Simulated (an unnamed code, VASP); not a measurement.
TePb in VASP and in the unnamed code

```
CELL_PARAMETERS angstrom
0.00000 3.16879 3.16879
3.16879 0.00000 3.16879
3.16879 3.16879 0.00000
ATOMIC_POSITIONS crystal
Te 0.50000 0.50000 0.50000
Pb 0.00000 0.00000 0.00000
```

Alike in both runs: task single point; functional PBE; dispersion D3(BJ); k mesh 8 × 8 × 8; occupations gaussian, width 0.02 eV; no spin polarisation.

|  | VASP | unnamed code |
| --- | --- | --- |
| version | VASP 6.6.1 | unnamed code |
| potentials or method | VASP PAW PBE potentials, release 64 (Te, Pb_d) | scalar-relativistic, plane waves, PAW |
| plane-wave cutoff (eV) | 500 | 420 |
| valence electrons in the cell | 20 | 30 |

VASP gave:

```
gap on the k mesh at the Fermi level (eV) : 0.60
least direct gap on the mesh (eV)         : 0.60
pressure (GPa)                            : 3.0
```

Q: Which values does the unnamed code return?

A: gap on the k mesh at the Fermi level (eV): 0.59; least direct gap on the mesh (eV): 0.59; pressure (GPa): 3.1.

VASP's potentials hold 20 valence electrons a cell and the unnamed code's 30, so a difference there can come from the potentials and not from the codes.

Neither program's run includes spin-orbit coupling.

Time and hardware:

|  | VASP | unnamed code |
| --- | --- | --- |
| wall time | not given | 0.8 s |
| run on | 1 core | 4 threads |
| processor | Intel Xeon Platinum 8259CL (Skylake/Cascade Lake) | Arm Neoverse V1 |
| launch command | `mpirun -np 1 vasp_std > vasp.out` | `dft run input.yaml --threads 4 --pin off --max-ram 10240MiB --backend cpu --events-out ev --progress --plain --runs-dir out` |

Each run was timed once on a host shared with other jobs, which can slow it. A run may also have computed things that aren't shown. The unnamed code was a development build.
